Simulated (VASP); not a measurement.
Crystal: HfO2.

```
CELL_PARAMETERS angstrom
0.00000 2.55750 2.55750
2.55750 0.00000 2.55750
2.55750 2.55750 0.00000
ATOMIC_POSITIONS crystal
Hf 0.00000 0.00000 0.00000
O 0.25000 0.25000 0.25000
O 0.75000 0.75000 0.75000
```

* Program: VASP 6.6.1
* Task: relaxation of cell and atoms
* Functional: PBE
* Dispersion: D3(BJ)
* Potentials or basis: VASP PAW PBE potentials, release 64 (Hf_pv, O)
* Cutoff: 600 eV
* k mesh: 8 × 8 × 8
* Occupations: gaussian, width 0.02 eV
* Spin: no spin polarisation

At the start: pressure -9.8 GPa; volume 11.15 Å³/atom.

Task: How do energy, volume and symmetry change on relaxing?

Result: Over 6 steps the energy falls by 14.1 meV/atom and the volume is 10.70 Å³/atom (-4.0 %); space group Fm-3m (No. 225, to 0.1 Å) before and after.

Step by step:
```tsv
step	energy change (eV)	largest force (eV/Å)	pressure (GPa)	volume (Å³)
1	0.0000	0.0000	-9.76	33.46
2	0.0529	0.0000	17.48	30.27
3	-0.0424	0.0000	-0.09	32.13
4	-0.0424	0.0000	0.05	32.11
5	-0.0424	0.0000	-0.06	32.12
6	-0.0424	0.0000	0.01	32.11
```

Final structure:
```xyz
3
Lattice="0.0000 2.5228 2.5228 2.5228 0.0000 2.5228 2.5228 2.5228 0.0000" Properties=species:S:1:pos:R:3 pbc="T T T"
Hf    0.0000    2.5228    2.5228
O     1.2614    1.2614    1.2614
O     3.7842    3.7842    3.7842
```

Cost: the PBE+D3(BJ) cell relaxation behind this (3 atoms in its input) took 63 s of wall time on one MPI rank of Intel Xeon 8481C. Command: `mpirun -np 1 vasp_std > vasp.out`. The host was shared with other jobs, which can slow a run.
